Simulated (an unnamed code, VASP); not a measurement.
# Li2ZnO2 in VASP and in the unnamed code

```
Li Zn O
1.0
     2.87300    0.00000    0.00000
     0.00000    2.87300    0.00000
     0.00000    0.00000    7.87478
Li Zn O
2 1 2
Direct
  0.50000 0.50000 0.28142
  0.50000 0.50000 0.71858
  0.00000 0.00000 0.00000
  0.00000 0.00000 0.50000
  0.50000 0.50000 0.50000
```

Alike in both runs: functional PBE; k mesh 6 × 6 × 4; occupations gaussian, width 0.1 eV; no spin polarisation.

The unnamed code relaxed the structure, and its values are those at the end. VASP's run is a single point on that final structure, the one shown.

|  | VASP | unnamed code |
| --- | --- | --- |
| version | VASP 6.6.1 | unnamed code |
| potentials or method | VASP PAW PBE potentials, release 64 (Li_sv, Zn, O) | scalar-relativistic, plane waves, PAW |
| plane-wave cutoff (eV) | 520 | 420 |
| valence electrons in the cell | 30 | 30 |

The unnamed code gave:

| Property | Result |
| --- | --- |
| gap on the k mesh at the Fermi level (eV) | none |
| rms of the force components (eV/Å) | 0.003 |

What did VASP give for the same quantities?

gap on the k mesh at the Fermi level (eV): none; rms of the force components (eV/Å): 0.027.

A gap of «none» marks a metal or a gap that the smearing closes.

The k mesh is coarse, so the values compare programs but aren't converged. Noted on VASP's run: the cutoff is under 1.25 times that of the potentials, so the pressure is a little rough.

Cost of the runs:

- unnamed code: 7.1 s of wall time on 1 thread of an Intel Xeon 6975P-C (Granite Rapids), started by `dft run input.yaml --threads 1 --pin off --max-ram 2560MiB --backend cpu --events-out ev --progress --plain --runs-dir out`.

Each run was timed once on a host shared with other jobs, which can slow it. The unnamed code's time covers its whole relaxation, of 6 steps. The unnamed code was a development build.
